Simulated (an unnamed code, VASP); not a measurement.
**SnO in VASP and in the unnamed code**

```xyz
4
Lattice="3.7658 0.0000 0.0000 0.0000 3.7658 0.0000 0.0000 0.0000 4.5398" Properties=species:S:1:pos:R:3 pbc="T T T"
Sn    0.0000    1.8829    1.1150
Sn    1.8829    0.0000    3.4248
O     0.0000    0.0000    0.0000
O     1.8829    1.8829    0.0000
```

Alike in both runs: task single point; functional LDA; k mesh 10 × 10 × 8; occupations gaussian, width 0.15 eV; no spin polarisation.

```csv
,VASP,unnamed code
version,VASP 6.6.1,unnamed code
potentials or method,"VASP PAW LDA potentials, release 64 (Sn_d, O), cutoff 520 eV","scalar-relativistic, plane waves, PAW"
valence electrons in the cell,40,40
```

|  | VASP | unnamed code | unnamed code less VASP |
| --- | --- | --- | --- |
| gap on the k mesh at the Fermi level (eV) | none | none | - |
| pressure (GPa) | 3.0 | 2.4 | -0.59 |
| traceless stress, the component that is largest in VASP (GPa) | 0.93 | 0.96 | +0.031 |
| rms of the force components (eV/Å) | 0.249 | 0.189 | -0.0596 |

LDA's correlation is that of Perdew and Zunger in VASP and of Perdew and Wang (1992) in the unnamed code. Atom by atom the forces differ by 0.060 eV/Å (rms over components). A gap of «none» marks a metal or a gap that the smearing closes.

Cost of the runs:

|  | VASP | unnamed code |
| --- | --- | --- |
| wall time | not given | 14 s |
| run on | 1 core | 1 thread |
| processor | AMD EPYC 9R45 (Zen 5) | AMD EPYC 7R43 (Zen 3) |
| launch command | `mpirun -np 1 vasp_std > vasp.out` | `dft run input.yaml --threads 1 --pin off --max-ram 2048MiB --backend cpu --events-out ev --progress --plain --runs-dir out` |

Each time is that of a single run on a host shared with other jobs, which can slow it. A run may also have computed things that aren't shown. The unnamed code was a development build. These times show the scale of the cost.
